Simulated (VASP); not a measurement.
# Fe (Fd-3m) in VASP: notebook

The runs below take Fe through single point, relaxation of cell and atoms, with r2SCAN.

Everything below comes from runs of VASP 6.6.1. Logs are shortened: lines on timing, memory, paths and dates and some standing lists are left out, and cuts for length are marked.

## (1) The cell of the first run

The structure is cubic, space group Fd-3m (No. 227). The conventional cell has a = 4.611 Å, b = 4.611 Å, c = 4.611 Å, α = 90.00°, β = 90.00°, γ = 90.00°. Within 2.6 Å of Fe (site symmetry -43m) lie 4 Fe at 2.00 Å.

This isn't the form of Fe at room conditions, which is bcc.

## (2) Single point, r2SCAN (12.26 Å³/atom)

The input, POSCAR:

```
Fe
1.0
    0.0000000000      2.3055978287      2.3055978287
    2.3055978287      0.0000000000      2.3055978287
    2.3055978287      2.3055978287      0.0000000000
Fe
2
Direct
    0.1250000000      0.1250000000      0.1250000000
    0.8750000000      0.8750000000      0.8750000000
```

The input, INCAR.step1:

```
ALGO = Normal ; EDIFF = 1E-5
ENCUT = 760 ; GGA = PE
GGA_COMPAT = F ; ISMEAR = -1
LASPH = T ; LCHARG = F
LREAL = F ; LWAVE = T
NBANDS = 23 ; NELM = 120
PREC = Accurate ; SIGMA = 0.1
```

The input, INCAR.step2:

```
ALGO = Normal ; EDIFF = 1E-6
ENCUT = 760 ; GGA_COMPAT = F
ISIF = 2 ; ISMEAR = -1
ISTART = 1 ; LASPH = T
LCHARG = F ; LMIXTAU = T
LREAL = F ; LWAVE = F
METAGGA = R2SCAN ; NBANDS = 23
NELM = 120 ; PREC = Accurate
SIGMA = 0.1
```

The input, KPOINTS:

```
k-points
0
Gamma
  13 13 13
```

Potentials or basis: VASP PAW PBE potentials, release 64 (Fe_sv).

Launch:

```
cat potpaw_PBE.64/Fe_sv/POTCAR > POTCAR
cp INCAR.step1 INCAR
mpirun -np 1 vasp_std > vasp.out
cp INCAR.step2 INCAR
mpirun -np 1 vasp_std > vasp.out
```

OUTCAR:

```text
EDIFF = 1E-6
   ENCUT = 760
   ISIF = 2
   ISMEAR = -1
   ISTART = 1
   LASPH = T
   LREAL = F
   METAGGA = R2SCAN
   NELM = 120
   PREC = Accurate

 ion  position               nearest neighbor table
   1  0.125  0.125  0.125-   2 2.00   2 2.00   2 2.00   2 2.00
   2  0.875  0.875  0.875-   1 2.00   1 2.00   1 2.00   1 2.00

  LATTYP: Found a face centered cubic cell.
 ALAT       =     4.6111956574

  Lattice vectors:

 A1 = (   0.0000000000,   2.3055978287,   2.3055978287)
 A2 = (   2.3055978287,   0.0000000000,   2.3055978287)
 A3 = (   2.3055978287,   2.3055978287,   0.0000000000)

Analysis of symmetry for initial positions (statically):
=====================================================================
 Subroutine PRICEL returns:
 Original cell was already a primitive cell.

 Routine SETGRP: Setting up the symmetry group for a
 face centered cubic supercell.

 Subroutine GETGRP returns: Found 48 space group operations
 (whereof 12 operations were pure point group operations)
 out of a pool of 48 trial point group operations.

The static configuration has the point symmetry D_3d.
 The point group associated with its full space group is O_h .

Analysis of symmetry for dynamics (positions and initial velocities):
=====================================================================
 Subroutine PRICEL returns:
 Original cell was already a primitive cell.

 Routine SETGRP: Setting up the symmetry group for a
 face centered cubic supercell.

 Subroutine GETGRP returns: Found 48 space group operations
 (whereof 12 operations were pure point group operations)
 out of a pool of 48 trial point group operations.

The dynamic configuration has the point symmetry D_3d.
 The point group associated with its full space group is O_h .

 Subroutine INISYM returns: Found 48 space group operations
 (whereof 12 operations are pure point group operations),
 and found     1 'primitive' translations

----------------------------------------------------------------------------------------

                                     Primitive cell

  volume of cell :      24.5121

  direct lattice vectors                    reciprocal lattice vectors
     0.000000000  2.305597829  2.305597829    -0.216863494  0.216863494  0.216863494
     2.305597829  0.000000000  2.305597829     0.216863494 -0.216863494  0.216863494
     2.305597829  2.305597829  0.000000000     0.216863494  0.216863494 -0.216863494

  length of vectors
     3.260607719  3.260607719  3.260607719     0.375618589  0.375618589  0.375618589

  position of ions in fractional coordinates (direct lattice)
     0.125000000  0.125000000  0.125000000
     0.875000000  0.875000000  0.875000000

  ion indices of the primitive-cell ions
   primitive index   ion index
                 1           1
                 2           2

----------------------------------------------------------------------------------------

 KPOINTS: k-points

Automatic generation of k-mesh.
 Grid dimensions read from file:
 generate k-points for:   13   13   13

 Generating k-lattice:

  Cartesian coordinates                     Fractional coordinates (reciprocal lattice)
    -0.016681807  0.016681807  0.016681807     0.076923077  0.000000000  0.000000000
     0.016681807 -0.016681807  0.016681807     0.000000000  0.076923077  0.000000000
     0.016681807  0.016681807 -0.016681807     0.000000000  0.000000000  0.076923077

  Length of vectors
     0.028893738  0.028893738  0.028893738

  Shift w.r.t. Gamma in fractional coordinates (k-lattice)
     0.000000000  0.000000000  0.000000000

 Subroutine IBZKPT returns following result:
 ===========================================

 Found     84 irreducible k-points:

 Following reciprocal coordinates:
            Coordinates               Weight
  0.000000  0.000000  0.000000      1.000000
  0.076923  0.000000  0.000000      8.000000
  0.153846  0.000000  0.000000      8.000000
  0.230769  0.000000  0.000000      8.000000
  0.307692  0.000000  0.000000      8.000000
  0.384615  0.000000  0.000000      8.000000
[... 16 lines left out ...]
  0.384615  0.153846  0.000000     24.000000
  0.461538  0.153846  0.000000     24.000000
 [... further k-points ...]
   k-points           NKPTS =     84   k-points in BZ     NKDIM =     84   number of bands    NBANDS=     23
   number of dos      NEDOS =    301   number of ions     NIONS =      2
   total plane-waves  NPLWV =  27000
   dimension x,y,z NGX =    30 NGY =   30 NGZ =   30
   dimension x,y,z NGXF=    60 NGYF=   60 NGZF=   60
   ions per type =               2
   NGX,Y,Z   is equivalent  to a cutoff of  15.30, 15.30, 15.30 a.u.
   NGXF,Y,Z  is equivalent  to a cutoff of  30.59, 30.59, 30.59 a.u.
 SYSTEM =  unknown system
   PREC   = accura    normal or accurate (medium, high low for compatibility)
   ISTART =      1    job   : 0-new  1-cont  2-samecut
   ICHARG =      0    charge: 1-file 2-atom 10-const
   ISPIN  =      1    spin polarized calculation?
   LNONCOLLINEAR =      F non collinear calculations
   LSORBIT =      F    spin-orbit coupling
   LASPH  =      T    aspherical Exc in radial PAW
   ENCUT  =  760.0 eV  55.86 Ry    7.47 a.u.   7.33  7.33  7.33*2*pi/ulx,y,z
   NELM   =    120;   NELMIN=  2; NELMDL=  0     # of ELM steps
   EDIFF  = 0.1E-05   stopping-criterion for ELM
   LREAL  =      F    real-space projection
   EDIFFG = 0.1E-04   stopping-criterion for IOM
   NSW    =      0    number of steps for IOM
   IBRION =     -1    ionic relax: 0-MD 1-quasi-New 2-CG
   NFREE  =      0    steps in history (QN), initial steepest desc. (CG)
   ISIF   =      2    stress and relaxation
   ISYM   =      2    0-nonsym 1-usesym 2-fastsym
   POTIM  = 0.5000    time-step for ionic-motion
   TEBEG  =    0.0;   TEEND  =   0.0 temperature during run
   PSTRESS=    0.0 pullay stress
   NELECT =      32.0000    total number of electrons
   NUPDOWN=      -1.0000    fix difference up-down
   EMIN   =  10.00;   EMAX   =-10.00  energy-range for DOS
   EFERMI =   0.00;   METHOD = LEGACY
   ISMEAR =    -1;   SIGMA  =   0.10  broadening in eV -4-tet -1-fermi 0-gaus
   EFERMI_NEDOS =   21; number of points for ismear=-14 and -15
   IALGO  =     38    algorithm
   IMIX   =      4    mixing-type and parameters
     AMIX     =   0.40;   BMIX     =  1.00
     AMIX_MAG =   1.60;   BMIX_MAG =  1.00
  volume/ion in A,a.u.               =      12.26        82.71
  Fermi-wavevector in a.u.,A,eV,Ry     =   1.789224  3.381142 43.556615  3.201321
  Thomas-Fermi vector in A             =   2.852241
   LORBIT       =      0    0 simple, 1 ext, 2 COOP (PROOUT), +10 PAW based schemes
   METAGGA = R2SCAN    functional components
   LHFCALC =     F    Hartree Fock is set to
   AEXX    =    0.0000 exact exchange contribution
   IVDW    =     0    specifies the selected vdW correction
   LEPSILON=     F    determine dielectric tensor
   LRPA    =     F    only Hartree local field effects (RPA)
 non-spin polarized calculation
  energy-cutoff  :      760.00
  volume of cell :       24.51
 maximum number of plane-waves:      1211
 NGX is ok and might be reduce to    30

 number of electron      32.0000000 magnetization

 Free energy of the ion-electron system (eV)
  ---------------------------------------------------
  ext. energy  EPLUGINS =         0.00000000
  ---------------------------------------------------
  free energy    TOTEN  =       -24.94699598 eV

  energy without entropy =      -24.88189958  energy(sigma->0) =      -24.91444778

 E-fermi :  10.8275     XC(G=0): -13.9064

 val. band max:       10.7953214227   @ k =   0.3077   0.1538   0.0769
 cond. band min:      10.8347437768   @ k =   0.3846   0.0000   0.0000
 fundamental gap:      0.0394223541
 Fermi energy:        10.8274649699

 k-point     1 :       0.0000    0.0000    0.0000
  band No.  band energies     occupation
      1     -79.8919      2.00000
      2     -79.1683      2.00000
      3     -44.8115      2.00000
      4     -44.8115      2.00000
      5     -44.8115      2.00000
      6     -43.8449      2.00000
[... 15 lines left out ...]
     22      27.2786      0.00000
     23      27.7645      0.00000

 k-point     2 :       0.0769    0.0000    0.0000
  band No.  band energies     occupation
      1     -79.8842      2.00000
      2     -79.1763      2.00000
      3     -44.8188      2.00000
      4     -44.8188      2.00000
      5     -44.8112      2.00000
      6     -43.8462      2.00000
[... 15 lines left out ...]
     22      26.4911      0.00000
     23      27.8375      0.00000

 k-point     3 :       0.1538    0.0000    0.0000
  band No.  band energies     occupation
      1     -79.8618      2.00000
      2     -79.1995      2.00000
      3     -44.8384      2.00000
      4     -44.8384      2.00000
      5     -44.8107      2.00000
      6     -43.8496      2.00000
[... 15 lines left out ...]
     22      25.6439      0.00000
     23      26.9995      0.00000

 k-point     4 :       0.2308    0.0000    0.0000
  band No.  band energies     occupation
      1     -79.8274      2.00000
      2     -79.2351      2.00000
      3     -44.8649      2.00000
      4     -44.8649      2.00000
      5     -44.8104      2.00000
      6     -43.8539      2.00000
[... 15 lines left out ...]
     22      24.9286      0.00000
     23      26.2109      0.00000

 k-point     5 :       0.3077    0.0000    0.0000
  band No.  band energies     occupation
      1     -79.7855      2.00000
      2     -79.2782      2.00000
      3     -44.8916      2.00000
      4     -44.8916      2.00000
      5     -44.8107      2.00000
      6     -43.8576      2.00000
[... 434 lines left out ...]
 k-point    22 :       0.3077    0.1538    0.0000
  band No.  band energies     occupation
      1     -79.7874      2.00000
      2     -79.2762      2.00000
      3     -44.9306      2.00000
      4     -44.9230      2.00000
      5     -44.7123      2.00000
      6     -43.9523      2.00000
[... 15 lines left out ...]
     22      23.4900      0.00000
     23      24.9360      0.00000

 k-point    23 :       0.3846    0.1538    0.0000
  band No.  band energies     occupation
      1     -79.7447      2.00000
      2     -79.3199      2.00000
      3     -44.9637      2.00000
      4     -44.9428      2.00000
      5     -44.6951      2.00000
      6     -43.9700      2.00000
[... 15 lines left out ...]
     22      22.3218      0.00000
     23      24.6391      0.00000

 k-point    24 :       0.4615    0.1538    0.0000
  band No.  band energies     occupation
      1     -79.7061      2.00000
      2     -79.3594      2.00000
      3     -44.9908      2.00000
      4     -44.9525      2.00000
      5     -44.6844      2.00000
      6     -43.9806      2.00000
[... 15 lines left out ...]
     22      21.3624      0.00000
     23      24.5287      0.00000

 [... further k-points ...]

------------------------ aborting loop because EDIFF is reached ----------------------------------------

  FORCE on cell =-STRESS in cart. coord.  units (eV):
  Direction    XX          YY          ZZ          XY          YZ          ZX
  --------------------------------------------------------------------------------------
  -------------------------------------------------------------------------------------
  Total        4.4255082      4.4255082      4.4255082      0.0000000     -0.0000000      0.0000000
  in kB      289.2631217    289.2631217    289.2631217      0.0000000     -0.0000000      0.0000000
  external PRESSURE =     289.2631217 kB  Pullay stress =       0.0000000 kB

 VOLUME and BASIS-vectors are now :
 -----------------------------------------------------------------------------
  energy-cutoff  :      760.00
  volume of cell :       24.51
      direct lattice vectors                 reciprocal lattice vectors
     0.000000000  2.305597829  2.305597829    -0.216863494  0.216863494  0.216863494
     2.305597829  0.000000000  2.305597829     0.216863494 -0.216863494  0.216863494
     2.305597829  2.305597829  0.000000000     0.216863494  0.216863494 -0.216863494

 POSITION                                       TOTAL-FORCE (eV/Angst)
 -----------------------------------------------------------------------------------
      0.57640      0.57640      0.57640         0.000000     -0.000000      0.000000
      4.03480      4.03480      4.03480        -0.000000      0.000000     -0.000000
 -----------------------------------------------------------------------------------
    total drift:                               -0.000000      0.000000      0.000000

  FREE ENERGIE OF THE ION-ELECTRON SYSTEM (eV)
  ---------------------------------------------------
  free  energy   TOTEN  =       -24.9469959825 eV

  energy  without entropy=      -24.8818995847  energy(sigma->0) =      -24.91444778
```

Wall time 2.5 min (1 thread of Intel Xeon 6975P-C (Granite Rapids), shared host); peak memory 0.21 GiB.

Results:

```
Free energy            : -24.9470 eV
Pressure               : 28.9 GPa
Band gap on the k mesh : zero (bands 16 and 17 overlap by 0.99 eV)
```

Caveat: the cell stands under pressure; the PAW data sets were made with another functional, which shifts forces and pressure a little; the run has no spin polarisation.

## (3) Single point, r2SCAN

This run uses another cell than the first one, of 13.93 Å³/atom.

The input, POSCAR:

```
Fe
1.0
    0.0000000000      2.4059651392      2.4059651392
    2.4059651392      0.0000000000      2.4059651392
    2.4059651392      2.4059651392      0.0000000000
Fe
2
Direct
    0.1250000000      0.1250000000      0.1250000000
    0.8750000000      0.8750000000      0.8750000000
```

The input, INCAR.step1:

```
SYSTEM = Fe
PREC = Accurate
ENCUT = 660
ISMEAR = -1
SIGMA = 0.1
LREAL = .FALSE.
LASPH = .TRUE.
NELM = 120
NBANDS = 15
GGA = PE
ALGO = Normal
EDIFF = 1E-5
LWAVE = .TRUE.
LCHARG = .FALSE.
GGA_COMPAT = .FALSE.
```

The input, INCAR.step2:

```
SYSTEM = Fe
PREC = Accurate
ENCUT = 660
EDIFF = 1E-6
ISMEAR = -1
SIGMA = 0.1
LREAL = .FALSE.
LASPH = .TRUE.
NELM = 120
ALGO = Normal
ISIF = 2
LWAVE = .FALSE.
LCHARG = .TRUE.
METAGGA = R2SCAN
LMIXTAU = .TRUE.
LELF = .TRUE.
LVHAR = .TRUE.
NBANDS = 15
ISTART = 1
GGA_COMPAT = .FALSE.
```

The input, KPOINTS:

```
regular mesh
0
G
  11 11 11
  0 0 0
```

Potentials or basis: VASP PAW PBE potentials, release 64 (Fe).

Launch:

```
cat potpaw_PBE.64/Fe/POTCAR > POTCAR
cp INCAR.step1 INCAR
mpirun -np 1 vasp_std > vasp.out
cp INCAR.step2 INCAR
mpirun -np 1 vasp_std > vasp.out
```

Wall time 3.5 min (1 thread of Intel Xeon 8259CL, shared host); peak memory 0.18 GiB.

The run converged. Its results:

```yaml
Free_energy: -25.0857 eV
Pressure: -1.0 GPa
Band_gap_on_the_k_mesh: zero (bands 8 and 9 overlap by 0.69 eV)
```

Levels at points of the mesh, in eV from the Fermi level:
| k point | band 4 | band 5 | band 6 | band 7 | band 8 | band 9 | band 10 | band 11 | band 12 | band 13 |
| --- | --- | --- | --- | --- | --- | --- | --- | --- | --- | --- |
| (0.00, 0.00, 0.00) | -2.74 | -2.74 | -2.74 | -0.41 | -0.41 | -0.41 | 1.34 | 1.34 | 15.21 | 15.21 |

Caveat: the PAW data sets were made with another functional, which shifts forces and pressure a little; the run has no spin polarisation.

[end of part 1 of 3]

The gap in the log of VASP goes by the Fermi energy; the results here count the filled bands.